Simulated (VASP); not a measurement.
# TiO2 (I4_1/amd) in VASP: single point with LDA

Aim: the single point of TiO2 with LDA.

All numbers are computed with VASP 6.6.1; they aren't measurements. Logs are shortened: lines on timing, memory, paths and dates and some standing lists are left out, and cuts for length are marked.

## Step 1: The cell of the first run

The structure is tetragonal, space group I4_1/amd (No. 141). The conventional cell has a = 3.784 Å, b = 3.784 Å, c = 9.572 Å, α = 90.00°, β = 90.00°, γ = 90.00°. Within 2.6 Å of Ti (site symmetry -4m2) lie 6 O at 1.94 to 1.98 Å. Within 2.6 Å of O (site symmetry 2mm) lie 3 Ti at 1.94 to 1.98 Å and 2 O at 2.45 Å.

## Step 2: Single point, LDA

INCAR reads:

```
SYSTEM = TiO2
  PREC = Accurate
  ENCUT = 600
  EDIFF = 1E-6
  ISMEAR = 0
  SIGMA = 0.01
  LREAL = .FALSE.
  LASPH = .TRUE.
  NELM = 120
  ALGO = Normal
  ISIF = 2
  LWAVE = .FALSE.
  LCHARG = .TRUE.
  LELF = .TRUE.
  LVHAR = .TRUE.
  NBANDS = 33
  GGA_COMPAT = .FALSE.
```

KPOINTS reads:

```
regular mesh
0
G
  6 6 6
  0 0 0
```

POSCAR reads:

```
TiO2
1.0
   -1.8921000000      1.8921000000      4.7858438000
    1.8921000000     -1.8921000000      4.7858438000
    1.8921000000      1.8921000000     -4.7858438000
Ti O
2 4
Direct
    0.0000000000      0.0000000000      0.0000000000
    0.7500000000      0.2500000000      0.5000000000
    0.2065328011      0.2065328011      0.0000000000
    0.9565328011      0.4565328011      0.5000000000
    0.5434671989      0.0434671989      0.5000000000
    0.7934671989      0.7934671989      0.0000000000
```

Potentials or basis: VASP PAW LDA potentials, release 64 (Ti_sv, O).

Launch:

```sh
$ cat potpaw_LDA.64/Ti_sv/POTCAR potpaw_LDA.64/O/POTCAR > POTCAR
$ mpirun -np 1 vasp_std > vasp.out
```

OUTCAR:

```text
SYSTEM = TiO2
   PREC = Accurate
   ENCUT = 600
   EDIFF = 1E-6
   ISMEAR = 0
   LREAL = .FALSE.
   LASPH = .TRUE.
   NELM = 120
   ISIF = 2

 ion  position               nearest neighbor table
   1  0.000  0.000  0.000-   5 1.94   4 1.94   5 1.94   4 1.94   3 1.98   6 1.98
   2  0.750  0.250  0.500-   6 1.94   3 1.94   6 1.94   3 1.94   4 1.98   5 1.98
   3  0.207  0.207  0.000-   2 1.94   2 1.94   1 1.98
   4  0.957  0.457  0.500-   1 1.94   1 1.94   2 1.98
   5  0.543  0.043  0.500-   1 1.94   1 1.94   2 1.98
   6  0.793  0.793  0.000-   2 1.94   2 1.94   1 1.98

  LATTYP: Found a body centered tetragonal cell.
 ALAT       =     3.7842000000
 C/A-ratio  =     2.5293820623

  Lattice vectors:

 A1 = (  -1.8921000000,   1.8921000000,   4.7858438000)
 A2 = (   1.8921000000,  -1.8921000000,   4.7858438000)
 A3 = (   1.8921000000,   1.8921000000,  -4.7858438000)

Analysis of symmetry for initial positions (statically):
=====================================================================
 Subroutine PRICEL returns:
 Original cell was already a primitive cell.

 Routine SETGRP: Setting up the symmetry group for a
 body centered tetragonal supercell.

 Subroutine GETGRP returns: Found 16 space group operations
 (whereof  8 operations were pure point group operations)
 out of a pool of 16 trial point group operations.

The static configuration has the point symmetry D_2d.
 The point group associated with its full space group is D_4h.

Analysis of symmetry for dynamics (positions and initial velocities):
=====================================================================
 Subroutine PRICEL returns:
 Original cell was already a primitive cell.

 Routine SETGRP: Setting up the symmetry group for a
 body centered tetragonal supercell.

 Subroutine GETGRP returns: Found 16 space group operations
 (whereof  8 operations were pure point group operations)
 out of a pool of 16 trial point group operations.

The dynamic configuration has the point symmetry D_2d.
 The point group associated with its full space group is D_4h.

 Subroutine INISYM returns: Found 16 space group operations
 (whereof  8 operations are pure point group operations),
 and found     1 'primitive' translations

----------------------------------------------------------------------------------------

                                     Primitive cell

  volume of cell :      68.5341

  direct lattice vectors                    reciprocal lattice vectors
    -1.892100000  1.892100000  4.785843800     0.000000000  0.264256646  0.104474785
     1.892100000 -1.892100000  4.785843800     0.264256646  0.000000000  0.104474785
     1.892100000  1.892100000 -4.785843800     0.264256646  0.264256646  0.000000000

  length of vectors
     5.483100008  5.483100008  5.483100008     0.284159384  0.284159384  0.373715333

  position of ions in fractional coordinates (direct lattice)
     0.000000000  0.000000000  0.000000000
     0.750000000  0.250000000  0.500000000
     0.206532801  0.206532801  0.000000000
     0.956532801  0.456532801  0.500000000
     0.543467199  0.043467199  0.500000000
     0.793467199  0.793467199  0.000000000

  ion indices of the primitive-cell ions
   primitive index   ion index
                 1           1
                 2           2
                 3           3
                 4           4
                 5           5
                 6           6

----------------------------------------------------------------------------------------

 KPOINTS: regular mesh

Automatic generation of k-mesh.
 Grid dimensions read from file:
 generate k-points for:    6    6    6

 Generating k-lattice:

  Cartesian coordinates                     Fractional coordinates (reciprocal lattice)
     0.000000000  0.044042774  0.017412464     0.166666667  0.000000000  0.000000000
     0.044042774  0.000000000  0.017412464     0.000000000  0.166666667  0.000000000
     0.044042774  0.044042774  0.000000000     0.000000000  0.000000000  0.166666667

  Length of vectors
     0.047359897  0.047359897  0.062285889

  Shift w.r.t. Gamma in fractional coordinates (k-lattice)
     0.000000000  0.000000000  0.000000000

 Subroutine IBZKPT returns following result:
 ===========================================

 Found     30 irreducible k-points:

 Following reciprocal coordinates:
            Coordinates               Weight
  0.000000  0.000000  0.000000      1.000000
  0.166667  0.000000 -0.000000      8.000000
  0.333333  0.000000 -0.000000      8.000000
  0.500000  0.000000  0.000000      4.000000
  0.166667  0.166667 -0.000000      8.000000
  0.333333  0.166667 -0.000000     16.000000
[... 16 lines left out ...]
 -0.333333 -0.333333  0.166667      8.000000
 -0.166667 -0.333333  0.166667      8.000000
 [... further k-points ...]
   k-points           NKPTS =     30   k-points in BZ     NKDIM =     30   number of bands    NBANDS=     33
   number of dos      NEDOS =    301   number of ions     NIONS =      6
   total plane-waves  NPLWV = 110592
   dimension x,y,z NGX =    48 NGY =   48 NGZ =   48
   dimension x,y,z NGXF=    96 NGYF=   96 NGZF=   96
   ions per type =               2   4
   NGX,Y,Z   is equivalent  to a cutoff of  14.55, 14.55, 14.55 a.u.
   NGXF,Y,Z  is equivalent  to a cutoff of  29.11, 29.11, 29.11 a.u.
 SYSTEM =  TiO2
   PREC   = accura    normal or accurate (medium, high low for compatibility)
   ISTART =      0    job   : 0-new  1-cont  2-samecut
   ICHARG =      2    charge: 1-file 2-atom 10-const
   ISPIN  =      1    spin polarized calculation?
   LNONCOLLINEAR =      F non collinear calculations
   LSORBIT =      F    spin-orbit coupling
   LASPH  =      T    aspherical Exc in radial PAW
   ENCUT  =  600.0 eV  44.10 Ry    6.64 a.u.  10.95 10.95 10.95*2*pi/ulx,y,z
   NELM   =    120;   NELMIN=  2; NELMDL= -5     # of ELM steps
   EDIFF  = 0.1E-05   stopping-criterion for ELM
   LREAL  =      F    real-space projection
   EDIFFG = 0.1E-04   stopping-criterion for IOM
   NSW    =      0    number of steps for IOM
   IBRION =     -1    ionic relax: 0-MD 1-quasi-New 2-CG
   NFREE  =      0    steps in history (QN), initial steepest desc. (CG)
   ISIF   =      2    stress and relaxation
   ISYM   =      2    0-nonsym 1-usesym 2-fastsym
   POTIM  = 0.5000    time-step for ionic-motion
   TEBEG  =    0.0;   TEEND  =   0.0 temperature during run
   PSTRESS=    0.0 pullay stress
   NELECT =      48.0000    total number of electrons
   NUPDOWN=      -1.0000    fix difference up-down
   EMIN   =  10.00;   EMAX   =-10.00  energy-range for DOS
   EFERMI =   0.00;   METHOD = LEGACY
   ISMEAR =     0;   SIGMA  =   0.01  broadening in eV -4-tet -1-fermi 0-gaus
   EFERMI_NEDOS =   21; number of points for ismear=-14 and -15
   IALGO  =     38    algorithm
   IMIX   =      4    mixing-type and parameters
     AMIX     =   0.40;   BMIX     =  1.00
     AMIX_MAG =   1.60;   BMIX_MAG =  1.00
  volume/ion in A,a.u.               =      11.42        77.08
  Fermi-wavevector in a.u.,A,eV,Ry     =   1.453850  2.747379 28.758371  2.113681
  Thomas-Fermi vector in A             =   2.571069
   LORBIT       =      0    0 simple, 1 ext, 2 COOP (PROOUT), +10 PAW based schemes
   GGA     = CA    functional components
   LHFCALC =     F    Hartree Fock is set to
   AEXX    =    0.0000 exact exchange contribution
   IVDW    =     0    specifies the selected vdW correction
   LEPSILON=     F    determine dielectric tensor
   LRPA    =     F    only Hartree local field effects (RPA)
 non-spin polarized calculation
 Gauss-broadening in eV      SIGMA  =   0.01
  energy-cutoff  :      600.00
  volume of cell :       68.53
 maximum number of plane-waves:      2310
 NGX is ok and might be reduce to    48

 number of electron      47.9999998 magnetization

 Free energy of the ion-electron system (eV)
  ---------------------------------------------------
  ext. energy  EPLUGINS =         0.00000000
  ---------------------------------------------------
  free energy    TOTEN  =       -58.80831000 eV

  energy without entropy =      -58.80831000  energy(sigma->0) =      -58.80831000

 E-fermi :   3.0591     XC(G=0): -11.3060

 val. band max:        2.9588411604   @ k =   0.5000   0.5000   0.0000
 cond. band min:       5.0478479988   @ k =   0.0000   0.0000   0.0000
 fundamental gap:      2.0890068383
 Fermi energy:         3.0590808584

 k-point     1 :       0.0000    0.0000    0.0000
  band No.  band energies     occupation
      1     -52.6291      2.00000
      2     -52.5662      2.00000
      3     -29.5100      2.00000
      4     -29.2549      2.00000
      5     -29.2549      2.00000
      6     -29.1819      2.00000
[... 25 lines left out ...]
     32       8.3636      0.00000
     33       8.3824      0.00000

 k-point     2 :       0.1667    0.0000   -0.0000
  band No.  band energies     occupation
      1     -52.6254      2.00000
      2     -52.5687      2.00000
      3     -29.5018      2.00000
      4     -29.2892      2.00000
      5     -29.2575      2.00000
      6     -29.1956      2.00000
[... 25 lines left out ...]
     32       8.6576      0.00000
     33       8.9548      0.00000

 k-point     3 :       0.3333    0.0000   -0.0000
  band No.  band energies     occupation
      1     -52.6167      2.00000
      2     -52.5751      2.00000
      3     -29.4853      2.00000
      4     -29.3549      2.00000
      5     -29.2617      2.00000
      6     -29.2157      2.00000
[... 25 lines left out ...]
     32       9.0253      0.00000
     33       9.4141      0.00000

 k-point     4 :       0.5000    0.0000    0.0000
  band No.  band energies     occupation
      1     -52.6110      2.00000
      2     -52.5796      2.00000
      3     -29.4754      2.00000
      4     -29.3897      2.00000
      5     -29.2636      2.00000
      6     -29.2204      2.00000
[... 673 lines left out ...]
     32       9.0941      0.00000
     33       9.2026      0.00000

 k-point    23 :      -0.3333   -0.3333    0.1667
  band No.  band energies     occupation
      1     -52.6101      2.00000
      2     -52.5829      2.00000
      3     -29.4273      2.00000
      4     -29.3334      2.00000
      5     -29.2828      2.00000
      6     -29.2150      2.00000
[... 25 lines left out ...]
     32       9.0183      0.00000
     33       9.4713      0.00000

 k-point    24 :      -0.1667   -0.3333    0.1667
  band No.  band energies     occupation
      1     -52.6179      2.00000
      2     -52.5763      2.00000
      3     -29.4558      2.00000
      4     -29.3044      2.00000
      5     -29.2673      2.00000
      6     -29.1891      2.00000
[... 25 lines left out ...]
     32       8.7812      0.00000
     33       8.8691      0.00000

 [... further k-points ...]

------------------------ aborting loop because EDIFF is reached ----------------------------------------

  FORCE on cell =-STRESS in cart. coord.  units (eV):
  Direction    XX          YY          ZZ          XY          YZ          ZX
  --------------------------------------------------------------------------------------
  -------------------------------------------------------------------------------------
  Total       -2.9708940     -2.9708940     -2.1253055      0.0000000      0.0000000      0.0000000
  in kB      -69.4530082    -69.4530082    -49.6849977      0.0000000      0.0000000      0.0000000
  external PRESSURE =     -62.8636714 kB  Pullay stress =       0.0000000 kB

 VOLUME and BASIS-vectors are now :
 -----------------------------------------------------------------------------
  energy-cutoff  :      600.00
  volume of cell :       68.53
      direct lattice vectors                 reciprocal lattice vectors
    -1.892100000  1.892100000  4.785843800     0.000000000  0.264256646  0.104474785
     1.892100000 -1.892100000  4.785843800     0.264256646  0.000000000  0.104474785
     1.892100000  1.892100000 -4.785843800     0.264256646  0.264256646  0.000000000

 POSITION                                       TOTAL-FORCE (eV/Angst)
 -----------------------------------------------------------------------------------
      0.00000      0.00000      0.00000        -0.000000     -0.000000     -0.000000
      0.00000      1.89210      2.39292        -0.000000     -0.000000     -0.000000
      0.00000      0.00000      1.97687        -0.000000      0.000000      0.032279
      0.00000      1.89210      4.36979         0.000000     -0.000000      0.032279
      0.00000      1.89210      0.41605         0.000000     -0.000000     -0.032279
      0.00000      0.00000      7.59482        -0.000000      0.000000     -0.032279
 -----------------------------------------------------------------------------------
    total drift:                                0.000000      0.000000     -0.000000

  FREE ENERGIE OF THE ION-ELECTRON SYSTEM (eV)
  ---------------------------------------------------
  free  energy   TOTEN  =       -58.8083099969 eV

  energy  without entropy=      -58.8083099969  energy(sigma->0) =      -58.80831000
```

Wall time 2.2 min (1 thread of Intel Xeon (Emerald Rapids), shared host); peak memory 0.29 GiB.

What came out:

| Quantity | Value |
| --- | --- |
| Free energy | -58.8083 eV |
| Pressure | -6.3 GPa |
| Largest force | 0.032 eV/Å |
| Band gap on the k mesh | 2.09 eV (least direct gap 2.35 eV) |

Forces in eV/Å, atoms in the order of the input:
```
Ti   0.000  0.000  0.000
Ti   0.000  0.000  0.000
O    0.000  0.000  0.032
O    0.000  0.000  0.032
O    0.000  0.000 -0.032
O    0.000  0.000 -0.032
```

Levels at points of the mesh, in eV from the valence-band top:
```tsv
k point	band 22	band 23	band 24	band 25	band 26	band 27
(0.00, 0.00, 0.00)	-0.70	-0.39	-0.39	2.09	2.84	4.05
(0.50, 0.00, 0.00)	-0.89	-0.75	-0.57	3.22	3.57	3.58
(0.50, 0.50, 0.00)	-1.99	0.00	0.00	3.31	3.31	3.81
(0.50, 0.50, 0.50)	-1.18	-0.03	-0.03	2.45	2.45	3.78
```

Caveat: the cell stands under tension.
